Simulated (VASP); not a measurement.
Input of a VASP 6.6.1 run:

Contents of INCAR:

```
SYSTEM = Ac
PREC     = Accurate       ! precision mode
ENCUT    = 400            ! plane-wave cutoff, eV
EDIFF    = 1E-8           ! SCF threshold, eV
ISMEAR   = -1             ! smearing method
SIGMA    = 0.05           ! smearing width, eV
LREAL    = .False.        ! projectors in reciprocal space
LASPH    = .True.         ! aspherical terms in the spheres
NELM     = 200            ! most SCF steps
ALGO     = Normal         ! electronic algorithm
ISIF     = 2              ! what is computed and relaxed
LWAVE    = .False.        ! write WAVECAR
LCHARG   = .False.        ! write CHGCAR
GGA      = PE             ! functional
LEFG     = .True.       
NBANDS   = 12             ! bands
GGA_COMPAT= .False.      
LMAXMIX  = 6              ! l up to which the mixer works
```

Contents of KPOINTS:

```
regular mesh
0
Gamma
  11 11 11
  0 0 0
```

The input POSCAR:

```
Ac
1.0
    0.0000000000      2.7351650000      2.6555000000
    2.7351650000      0.0000000000      2.6555000000
    2.7351650000      2.7351650000      0.0000000000
Ac
1
Direct
    0.0000000000      0.0000000000      0.0000000000
```

Potentials or basis: VASP PAW PBE potentials, release 64 (Ac).

Run with:

```bash
$ cat potpaw_PBE.64/Ac/POTCAR > POTCAR
$ mpirun -np 1 vasp_std > vasp.out
```

Problem. What does it give for the band gap on the k mesh?

Solution. Zero (an odd number of electrons rules out a gap without spin polarisation).

Problem. What does it give for the pressure?

Solution. 4.1 GPa.

Stress tensor (GPa, compression positive):
```
3.84 0.00 0.00
0.00 3.84 0.00
0.00 0.00 4.49
```

Caveat: the cell differs from its parent crystal (x and y stretched by +3 %, z held); the cell stands under pressure; without QUAD_EFG the Cq values of the log hold for a quadrupole moment of 1 mb, not for the nuclei; spin-orbit coupling is left out, which moves the levels of the heavy elements.

The VASP run behind this took 35 s of wall time on one MPI rank of AMD EPYC 9R45 (Zen 5). The host was shared with other jobs, which can slow a run.
